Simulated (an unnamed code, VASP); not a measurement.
**Two plane-wave programs on Ru**

```
Ru
1.0
     2.72372    0.00000    0.00000
    -1.36186    2.35881    0.00000
     0.00000    0.00000    4.31026
Ru
2
Cartesian
  1.3619 0.7863 3.2327
  0.0000 1.5725 1.0776
```

Alike in both runs: task single point; functional PBE-based screened hybrid with a share of 0.25 of exact exchange and HFSCREEN = 0.3; k mesh 6 × 6 × 3; occupations fermi-dirac, width 0.05 eV; no spin polarisation.

```csv
,VASP,unnamed code
version,VASP 6.6.1,unnamed code
potentials or method,"VASP PAW PBE potentials, release 64 (Ru_pv)",unnamed-code PAW
plane-wave cutoff (eV),520,420
valence electrons in the cell,28,32
```

VASP gave:

* gap on the k mesh at the Fermi level (eV): none
* pressure (GPa): -13.3
* traceless stress, the component that is largest in VASP (GPa): -4.53

Question: Which values does the unnamed code return?

Answer: gap on the k mesh at the Fermi level (eV): none; pressure (GPa): -13.8; traceless stress, the component that is largest in VASP (GPa): -4.67.

VASP's potentials were made for PBE, not for PBE-based screened hybrid. A gap of «none» marks a metal or a gap that the smearing closes. VASP's potentials hold 28 valence electrons a cell and the unnamed code's 32, so a difference there can come from the potentials and not from the codes.

The k mesh is coarse, so the values compare programs but aren't converged.

Run times:

|  | VASP | unnamed code |
| --- | --- | --- |
| wall time | not given | 6.8 s |
| run on | 1 core | 2 threads |
| processor | Intel Xeon Platinum 8488C (Sapphire Rapids) | Arm Neoverse V2 |
| launch command | `mpirun -np 1 vasp_std > vasp.out` | `dft run input.yaml --threads 2 --pin off --max-ram 5632MiB --backend cpu --events-out ev --progress --plain --runs-dir out` |

Each time is that of a single run on a host shared with other jobs, which can slow it. A time includes anything else that the run computed. The unnamed code was a development build.
